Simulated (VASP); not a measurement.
# Ni (Fm-3m) in VASP: further runs

Runs on Ni. Level: PBE. Tasks: single point.

Everything below comes from runs of VASP 6.6.1. Logs are shortened: lines on timing, memory, paths and dates and some standing lists are left out, and cuts for length are marked.

### Step 1. The cell of the first run

The structure is cubic, space group Fm-3m (No. 225). The conventional cell has a = 3.654 Å, b = 3.654 Å, c = 3.654 Å, α = 90.00°, β = 90.00°, γ = 90.00°. Ni (site symmetry m-3m) has 12 Ni at 2.58 Å within 3.4 Å.

### Step 2. Single point, PBE

The input, INCAR:

```
SYSTEM = Ni
ALGO = Normal
EDIFF = 1E-6
ENCUT = 520
GGA = PE
ISIF = 2
ISMEAR = 0
LASPH = .TRUE.
LCHARG = .TRUE.
LELF = .TRUE.
LREAL = .FALSE.
LVHAR = .TRUE.
LWAVE = .FALSE.
NBANDS = 11
NELM = 100
PREC = Accurate
SIGMA = 0.15
```

The input, KPOINTS:

```
k-points
0
G
  24 24 24
  0 0 0
```

The input, POSCAR:

```
Ni
1.0
    0.0000000000      1.8268605533      1.8268605533
    1.8268605533      0.0000000000      1.8268605533
    1.8268605533      1.8268605533      0.0000000000
Ni
1
Direct
    0.0000000000      0.0000000000      0.0000000000
```

Potentials or basis: VASP PAW PBE potentials, release 64 (Ni).

Launch:

```
$ cat potpaw_PBE.64/Ni/POTCAR > POTCAR
$ mpirun -np 1 vasp_std > vasp.out
```

OUTCAR:

```text
SYSTEM = Ni
   EDIFF = 1E-6
   ENCUT = 520
   GGA = PE
   ISIF = 2
   ISMEAR = 0
   LASPH = .TRUE.
   LREAL = .FALSE.
   NELM = 100
   PREC = Accurate

 ion  position               nearest neighbor table
   1  0.000  0.000  0.000-

  LATTYP: Found a face centered cubic cell.
 ALAT       =     3.6537211066

  Lattice vectors:

 A1 = (   0.0000000000,   1.8268605533,   1.8268605533)
 A2 = (   1.8268605533,   0.0000000000,   1.8268605533)
 A3 = (   1.8268605533,   1.8268605533,   0.0000000000)

Analysis of symmetry for initial positions (statically):
=====================================================================
 Subroutine PRICEL returns:
 Original cell was already a primitive cell.

 Routine SETGRP: Setting up the symmetry group for a
 face centered cubic supercell.

 Subroutine GETGRP returns: Found 48 space group operations
 (whereof 48 operations were pure point group operations)
 out of a pool of 48 trial point group operations.

The static configuration has the point symmetry O_h .

Analysis of symmetry for dynamics (positions and initial velocities):
=====================================================================
 Subroutine PRICEL returns:
 Original cell was already a primitive cell.

 Routine SETGRP: Setting up the symmetry group for a
 face centered cubic supercell.

 Subroutine GETGRP returns: Found 48 space group operations
 (whereof 48 operations were pure point group operations)
 out of a pool of 48 trial point group operations.

The dynamic configuration has the point symmetry O_h .

 Subroutine INISYM returns: Found 48 space group operations
 (whereof 48 operations are pure point group operations),
 and found     1 'primitive' translations

----------------------------------------------------------------------------------------

                                     Primitive cell

  volume of cell :      12.1940

  direct lattice vectors                    reciprocal lattice vectors
     0.000000000  1.826860553  1.826860553    -0.273693577  0.273693577  0.273693577
     1.826860553  0.000000000  1.826860553     0.273693577 -0.273693577  0.273693577
     1.826860553  1.826860553  0.000000000     0.273693577  0.273693577 -0.273693577

  length of vectors
     2.583570971  2.583570971  2.583570971     0.474051182  0.474051182  0.474051182

  position of ions in fractional coordinates (direct lattice)
     0.000000000  0.000000000  0.000000000

  ion indices of the primitive-cell ions
   primitive index   ion index
                 1           1

----------------------------------------------------------------------------------------

 KPOINTS: k-points

Automatic generation of k-mesh.
 Grid dimensions read from file:
 generate k-points for:   24   24   24

 Generating k-lattice:

  Cartesian coordinates                     Fractional coordinates (reciprocal lattice)
    -0.011403899  0.011403899  0.011403899     0.041666667  0.000000000  0.000000000
     0.011403899 -0.011403899  0.011403899     0.000000000  0.041666667  0.000000000
     0.011403899  0.011403899 -0.011403899     0.000000000  0.000000000  0.041666667

  Length of vectors
     0.019752133  0.019752133  0.019752133

  Shift w.r.t. Gamma in fractional coordinates (k-lattice)
     0.000000000  0.000000000  0.000000000

 Subroutine IBZKPT returns following result:
 ===========================================

 Found    413 irreducible k-points:

 Following reciprocal coordinates:
            Coordinates               Weight
  0.000000  0.000000  0.000000      1.000000
  0.041667  0.000000  0.000000      8.000000
  0.083333  0.000000  0.000000      8.000000
  0.125000  0.000000  0.000000      8.000000
  0.166667  0.000000  0.000000      8.000000
  0.208333  0.000000  0.000000      8.000000
[... 16 lines left out ...]
  0.416667  0.041667  0.000000     24.000000
  0.458333  0.041667  0.000000     24.000000
 [... further k-points ...]
   k-points           NKPTS =    413   k-points in BZ     NKDIM =    413   number of bands    NBANDS=     11
   number of dos      NEDOS =    301   number of ions     NIONS =      1
   total plane-waves  NPLWV =   8000
   dimension x,y,z NGX =    20 NGY =   20 NGZ =   20
   dimension x,y,z NGXF=    40 NGYF=   40 NGZF=   40
   ions per type =               1
   NGX,Y,Z   is equivalent  to a cutoff of  12.87, 12.87, 12.87 a.u.
   NGXF,Y,Z  is equivalent  to a cutoff of  25.74, 25.74, 25.74 a.u.
 SYSTEM =  Ni
   PREC   = accura    normal or accurate (medium, high low for compatibility)
   ISTART =      0    job   : 0-new  1-cont  2-samecut
   ICHARG =      2    charge: 1-file 2-atom 10-const
   ISPIN  =      1    spin polarized calculation?
   LNONCOLLINEAR =      F non collinear calculations
   LSORBIT =      F    spin-orbit coupling
   LASPH  =      T    aspherical Exc in radial PAW
   ENCUT  =  520.0 eV  38.22 Ry    6.18 a.u.   4.80  4.80  4.80*2*pi/ulx,y,z
   NELM   =    100;   NELMIN=  2; NELMDL= -5     # of ELM steps
   EDIFF  = 0.1E-05   stopping-criterion for ELM
   LREAL  =      F    real-space projection
   EDIFFG = 0.1E-04   stopping-criterion for IOM
   NSW    =      0    number of steps for IOM
   IBRION =     -1    ionic relax: 0-MD 1-quasi-New 2-CG
   NFREE  =      0    steps in history (QN), initial steepest desc. (CG)
   ISIF   =      2    stress and relaxation
   ISYM   =      2    0-nonsym 1-usesym 2-fastsym
   POTIM  = 0.5000    time-step for ionic-motion
   TEBEG  =    0.0;   TEEND  =   0.0 temperature during run
   PSTRESS=    0.0 pullay stress
   NELECT =      10.0000    total number of electrons
   NUPDOWN=      -1.0000    fix difference up-down
   EMIN   =  10.00;   EMAX   =-10.00  energy-range for DOS
   EFERMI =   0.00;   METHOD = LEGACY
   ISMEAR =     0;   SIGMA  =   0.15  broadening in eV -4-tet -1-fermi 0-gaus
   EFERMI_NEDOS =   21; number of points for ismear=-14 and -15
   IALGO  =     38    algorithm
   IMIX   =      4    mixing-type and parameters
     AMIX     =   0.40;   BMIX     =  1.00
     AMIX_MAG =   1.60;   BMIX_MAG =  1.00
  volume/ion in A,a.u.               =      12.19        82.29
  Fermi-wavevector in a.u.,A,eV,Ry     =   1.532355  2.895731 31.948008  2.348112
  Thomas-Fermi vector in A             =   2.639573
   LORBIT       =      0    0 simple, 1 ext, 2 COOP (PROOUT), +10 PAW based schemes
   GGA     = PE    functional components
   LHFCALC =     F    Hartree Fock is set to
   AEXX    =    0.0000 exact exchange contribution
   IVDW    =     0    specifies the selected vdW correction
   LEPSILON=     F    determine dielectric tensor
   LRPA    =     F    only Hartree local field effects (RPA)
 non-spin polarized calculation
 Gauss-broadening in eV      SIGMA  =   0.15
  energy-cutoff  :      520.00
  volume of cell :       12.19
 maximum number of plane-waves:       342
   NGX =  9   NGY =  9   NGZ =  9

 number of electron      10.0000000 magnetization

 number of electron       9.9999999 magnetization

 Free energy of the ion-electron system (eV)
  ---------------------------------------------------
  ext. energy  EPLUGINS =         0.00000000
  ---------------------------------------------------
  free energy    TOTEN  =        -5.34994880 eV

  energy without entropy =       -5.30623008  energy(sigma->0) =       -5.32808944

 E-fermi :   7.6612     XC(G=0): -12.5937

 val. band max:        7.6606563829   @ k =   0.4583   0.1667   0.0000
 cond. band min:       7.6613254691   @ k =  -0.3750   0.3750   0.1250
 fundamental gap:      0.0006690861
 Fermi energy:         7.6611814639

 k-point     1 :       0.0000    0.0000    0.0000
  band No.  band energies     occupation
      1      -0.4080      2.00000
      2       6.0966      2.00000
      3       6.0966      2.00000
      4       6.0966      2.00000
      5       7.0190      2.00000
      6       7.0190      2.00000
      7      30.5133      0.00000
      8      33.5874      0.00000
      9      33.5874      0.00000
     10      33.5874      0.00000
     11      36.2918      0.00000

 k-point     2 :       0.0417    0.0000    0.0000
  band No.  band energies     occupation
      1      -0.3453      2.00000
      2       6.0810      2.00000
      3       6.1100      2.00000
      4       6.1100      2.00000
      5       7.0134      2.00000
      6       7.0134      2.00000
      7      30.2880      0.00000
      8      32.6024      0.00000
      9      33.4038      0.00000
     10      33.4038      0.00000
     11      36.5577      0.00000

 k-point     3 :       0.0833    0.0000    0.0000
  band No.  band energies     occupation
      1      -0.1587      2.00000
      2       6.0364      2.00000
      3       6.1472      2.00000
      4       6.1472      2.00000
      5       6.9991      2.00000
      6       6.9991      2.00000
      7      29.2004      0.00000
      8      31.6183      0.00000
      9      32.9957      0.00000
     10      32.9957      0.00000
     11      37.1943      0.00000

 k-point     4 :       0.1250    0.0000    0.0000
  band No.  band energies     occupation
      1       0.1480      2.00000
      2       5.9699      2.00000
      3       6.1990      2.00000
      4       6.1990      2.00000
      5       6.9851      2.00000
      6       6.9851      2.00000
      7      27.3227      0.00000
      8      31.2821      0.00000
      9      32.5387      0.00000
     10      32.5387      0.00000
     11      37.6355      0.00000
[... 239 lines left out ...]
 k-point    22 :       0.3750    0.0417    0.0000
  band No.  band energies     occupation
      1       3.2784      2.00000
      2       6.1138      2.00000
      3       6.1469      2.00000
      4       6.1798      2.00000
      5       7.4517      1.95176
      6       7.4821      1.90866
      7      16.4543      0.00000
      8      29.2385      0.00000
      9      29.6816      0.00000
     10      31.4612      0.00000
     11      34.3376      0.00000

 k-point    23 :       0.4167    0.0417    0.0000
  band No.  band energies     occupation
      1       3.6253      2.00000
      2       6.0809      2.00000
      3       6.1355      2.00000
      4       6.5606      2.00000
      5       7.5709      1.60520
      6       7.6570      1.03170
      7      14.9381      0.00000
      8      29.0099      0.00000
      9      29.7068      0.00000
     10      30.9045      0.00000
     11      34.2061      0.00000

 k-point    24 :       0.4583    0.0417    0.0000
  band No.  band energies     occupation
      1       3.8072      2.00000
      2       6.0492      2.00000
      3       6.1023      2.00000
      4       6.9836      2.00000
      5       7.6266      1.25593
      6       7.9370      0.00932
      7      13.7183      0.00000
      8      28.8284      0.00000
      9      29.8437      0.00000
     10      30.4564      0.00000
     11      34.1987      0.00000

 [... further k-points ...]
[... 5 lines left out ...]
  --------------------------------------------------------------------------------------
  -------------------------------------------------------------------------------------
  Total       -1.3335966     -1.3335966     -1.3335966      0.0000000     -0.0000000      0.0000000
  in kB     -175.2221024   -175.2221024   -175.2221024      0.0000000     -0.0000000      0.0000000
  external PRESSURE =    -175.2221024 kB  Pullay stress =       0.0000000 kB

 VOLUME and BASIS-vectors are now :
 -----------------------------------------------------------------------------
  energy-cutoff  :      520.00
  volume of cell :       12.19
      direct lattice vectors                 reciprocal lattice vectors
     0.000000000  1.826860553  1.826860553    -0.273693577  0.273693577  0.273693577
     1.826860553  0.000000000  1.826860553     0.273693577 -0.273693577  0.273693577
     1.826860553  1.826860553  0.000000000     0.273693577  0.273693577 -0.273693577

 POSITION                                       TOTAL-FORCE (eV/Angst)
 -----------------------------------------------------------------------------------
      0.00000      0.00000      0.00000         0.000000      0.000000      0.000000
 -----------------------------------------------------------------------------------
    total drift:                               -0.000000     -0.000000     -0.000000

  FREE ENERGIE OF THE ION-ELECTRON SYSTEM (eV)
  ---------------------------------------------------
  free  energy   TOTEN  =        -5.3499487963 eV

  energy  without entropy=       -5.3062300811  energy(sigma->0) =       -5.32808944
```

It took 34 s on 1 thread of AMD EPYC 9R45 (Zen 5), shared host; peak memory 0.14 GiB.

Results:

| Property | Result |
| --- | --- |
| Free energy | -5.3499 eV |
| Pressure | -17.5 GPa |
| Band gap on the k mesh | zero (band 5 reaches 7.79 eV, above the bottom of band 6 at 6.99 eV) |

Caveat: the run has no spin polarisation.

### Step 3. Single point, PBE

This run uses another cell than the first one, of 12.85 Å³/atom, 1.054 times its volume.

The input, INCAR:

```
  ALGO = Fast
  EDIFF = 1E-6
  ENCUT = 520
  GGA = PE
  ISIF = 2
  ISMEAR = 0
  LASPH = T
  LCHARG = F
  LREAL = F
  LWAVE = F
  NBANDS = 11
  NELM = 100
  PREC = Accurate
  SIGMA = 0.15
```

The input, KPOINTS:

```
k-points
0
Gamma
  24 24 24
```

The input, POSCAR:

```
Ni
1.0
    0.0000000000      1.8589052023      1.8589052023
    1.8589052023      0.0000000000      1.8589052023
    1.8589052023      1.8589052023      0.0000000000
Ni
1
Direct
    0.0000000000      0.0000000000      0.0000000000
```

Potentials or basis: VASP PAW PBE potentials, release 64 (Ni).

Launch:

```
$ cat potpaw_PBE.64/Ni/POTCAR > POTCAR
$ mpirun -np 1 vasp_std > vasp.out
```

OUTCAR:

```text
EDIFF = 1E-6
   ENCUT = 520
   GGA = PE
   ISIF = 2
   ISMEAR = 0
   LASPH = T
   LREAL = F
   NELM = 100
   PREC = Accurate

 ion  position               nearest neighbor table
   1  0.000  0.000  0.000-

  LATTYP: Found a face centered cubic cell.
 ALAT       =     3.7178104046

  Lattice vectors:

 A1 = (   0.0000000000,   1.8589052023,   1.8589052023)
 A2 = (   1.8589052023,   0.0000000000,   1.8589052023)
 A3 = (   1.8589052023,   1.8589052023,   0.0000000000)

Analysis of symmetry for initial positions (statically):
=====================================================================
 Subroutine PRICEL returns:
 Original cell was already a primitive cell.

 Routine SETGRP: Setting up the symmetry group for a
 face centered cubic supercell.

 Subroutine GETGRP returns: Found 48 space group operations
 (whereof 48 operations were pure point group operations)
 out of a pool of 48 trial point group operations.

The static configuration has the point symmetry O_h .

Analysis of symmetry for dynamics (positions and initial velocities):
=====================================================================
[... 160 lines left out ...]
 cond. band min:       7.0242774846   @ k =   0.3750   0.1667   0.0417
 fundamental gap:      0.0022503392
 Fermi energy:         7.0237423918

 k-point     1 :       0.0000    0.0000    0.0000
  band No.  band energies     occupation
      1      -0.7132      2.00000
      2       5.5743      2.00000
      3       5.5743      2.00000
      4       5.5743      2.00000
      5       6.4269      2.00000
      6       6.4269      2.00000
      7      29.4255      0.00000
      8      32.1191      0.00000
      9      32.1191      0.00000
     10      32.1191      0.00000
     11      34.7361      0.00000
[... 309 lines left out ...]
 k-point    24 :       0.4583    0.0417    0.0000
  band No.  band energies     occupation
      1       3.4128      2.00000
      2       5.5328      2.00000
      3       5.5814      2.00000
      4       6.4280      2.00000
      5       6.9885      1.25998
      6       7.3104      0.00689
      7      12.7633      0.00000
      8      27.7449      0.00000
      9      28.4146      0.00000
     10      28.9851      0.00000
     11      32.7670      0.00000

 [... further k-points ...]
[... 5 lines left out ...]
  --------------------------------------------------------------------------------------
  -------------------------------------------------------------------------------------
  Total       -1.8161093     -1.8161093     -1.8161093      0.0000000      0.0000000      0.0000000
  in kB     -226.4909405   -226.4909405   -226.4909405      0.0000000      0.0000000      0.0000000
  external PRESSURE =    -226.4909405 kB  Pullay stress =       0.0000000 kB

 VOLUME and BASIS-vectors are now :
 -----------------------------------------------------------------------------
  energy-cutoff  :      520.00
  volume of cell :       12.85
      direct lattice vectors                 reciprocal lattice vectors
     0.000000000  1.858905202  1.858905202    -0.268975524  0.268975524  0.268975524
     1.858905202  0.000000000  1.858905202     0.268975524 -0.268975524  0.268975524
     1.858905202  1.858905202  0.000000000     0.268975524  0.268975524 -0.268975524

 POSITION                                       TOTAL-FORCE (eV/Angst)
 -----------------------------------------------------------------------------------
      0.00000      0.00000      0.00000        -0.000000      0.000000      0.000000
 -----------------------------------------------------------------------------------
    total drift:                               -0.000000     -0.000000     -0.000000

  FREE ENERGIE OF THE ION-ELECTRON SYSTEM (eV)
  ---------------------------------------------------
  free  energy   TOTEN  =        -5.2682869782 eV

  energy  without entropy=       -5.2227230420  energy(sigma->0) =       -5.24550501
```

OSZICAR:

```text
N       E                     dE             d eps       ncg     rms          rms(c)
DAV:   1     0.295065088054E+02    0.29507E+02   -0.49520E+03  9282   0.119E+03
DAV:   2    -0.526909105860E+01   -0.34776E+02   -0.32947E+02  9401   0.168E+02
DAV:   3    -0.626105041630E+01   -0.99196E+00   -0.97263E+00 10215   0.331E+01
DAV:   4    -0.627002087222E+01   -0.89705E-02   -0.89657E-02 10136   0.282E+00
DAV:   5    -0.627023052611E+01   -0.20965E-03   -0.20965E-03 10299   0.414E-01    0.864E+00
RMM:   6    -0.583775076173E+01    0.43248E+00   -0.42164E+00 11002   0.298E+01    0.804E+00
RMM:   7    -0.528270167857E+01    0.55505E+00   -0.83459E-01 10801   0.133E+01    0.143E+00
RMM:   8    -0.526995630655E+01    0.12745E-01   -0.65247E-03 13000   0.828E-01    0.338E-01
RMM:   9    -0.526857946435E+01    0.13768E-02   -0.33619E-03 11657   0.880E-01    0.184E-01
RMM:  10    -0.526830394198E+01    0.27552E-03   -0.55031E-04 12715   0.293E-01    0.703E-02
RMM:  11    -0.526828524978E+01    0.18692E-04   -0.12517E-04 13078   0.119E-01    0.981E-03
RMM:  12    -0.526828619183E+01   -0.94205E-06   -0.18193E-05 12523   0.376E-02    0.498E-03
RMM:  13    -0.526828697816E+01   -0.78633E-06   -0.35834E-06  8516   0.158E-02
   1 F= -.52682870E+01 E0= -.52455050E+01  d E =-.455639E-01
```

It took 38 s on 1 thread of AMD EPYC 9R45 (Zen 5), shared host; peak memory 0.14 GiB.

What came out:

* Free energy: -5.2683 eV
* Pressure: -22.6 GPa
* Band gap on the k mesh: zero (band 5 reaches 7.14 eV, above the bottom of band 6 at 6.40 eV)

Caveat: the run has no spin polarisation.

### Step 4. Single point, PBE, collinear spin, ferromagnetic start

This run uses another cell than the first one, of 8.93 Å³/atom, 0.732 times its volume.

The input, INCAR:

```
ALGO     = Normal         # electronic algorithm
EDIFF    = 1E-7           # SCF threshold, eV
ENCUT    = 520            # plane-wave cutoff, eV
GGA      = PE             # functional
ISIF     = 2              # what is computed and relaxed
ISMEAR   = 0              # smearing method
ISPIN    = 2              # spin polarisation
LASPH    = True           # aspherical terms in the spheres
LCHARG   = False          # write CHGCAR
LMAXMIX  = 4              # l up to which the mixer works
LORBIT   = 11             # projections on sites
LREAL    = False          # projectors in reciprocal space
LWAVE    = False          # write WAVECAR
MAGMOM   = 0.5            # initial moments
NBANDS   = 15             # bands
NELM     = 150            # most SCF steps
NUPDOWN  = 0.5            # fixed moment
PREC     = Accurate       # precision mode
SIGMA    = 0.15           # smearing width, eV
```

KPOINTS is that of step 3.

The input, POSCAR:

```
Ni
1.0
    0.0000000000      1.6465492621      1.6465492621
    1.6465492621      0.0000000000      1.6465492621
    1.6465492621      1.6465492621      0.0000000000
Ni
1
Direct
    0.0000000000      0.0000000000      0.0000000000
```

Launch:

```
$ cat potpaw_PBE.64/Ni/POTCAR > POTCAR
$ mpirun -np 1 vasp_std > vasp.out
```

Run time: 85 s. Hardware: 1 thread of AMD EPYC 9R45 (Zen 5), shared host; peak memory 0.16 GiB.

The run converged. Its results:

* Free energy: -5.1595 eV
* Pressure: 62.7 GPa
* Net moment: 0.50 μB per cell
* Site moments: Ni +0.49 μB
* Valence electrons inside the program's atomic spheres: Ni 9.74

Caveat: the total moment is fixed, so each spin has its own Fermi level.

(Continued in part 2 of 2.)
